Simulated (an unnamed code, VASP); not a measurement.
# One calculation of InSb, two programs

```
In Sb
1.0
     3.80627    0.00000    0.00000
     0.00000    3.80627    0.00000
     0.00000    0.00000    3.80627
In Sb
1 1
Cartesian
  0.0000 0.0000 0.0000
  1.9031 1.9031 1.9031
```

Alike in both runs: task single point; functional r2SCAN; k mesh 11 × 11 × 11; occupations fermi-dirac, width 0.08 eV; collinear spin.

```csv
,VASP,unnamed code
version,VASP 6.6.1,unnamed code
potentials or method,"VASP PAW PBE potentials, release 64 (In_d, Sb), cutoff 550 eV","all-electron PAW with datasets made for the crystal, scalar-relativistic"
```

|  | VASP | unnamed code | unnamed code less VASP |
| --- | --- | --- | --- |
| gap on the k mesh at the Fermi level (eV) | none | none | - |
| pressure (GPa) | -1.0 | -1.0 | -0.01 |

VASP's potentials were made for PBE, not for r2SCAN. A gap of «none» marks a metal or a gap that the smearing closes. The unnamed code ran all-electron here, and VASP with PAW potentials. The unnamed code's warnings: no starting moments.

Neither program's run includes spin-orbit coupling.

Time and hardware:

- unnamed code: 35 s of wall time on 1 thread of an Arm Neoverse V2, started by `dft run input.yaml --threads 1 --pin off --max-ram 2048MiB --backend cpu --events-out ev --progress --plain --runs-dir out`.

Each time is that of a single run on a shared host, so it is rough. A run may also have computed things that aren't shown. The unnamed code was a development build.
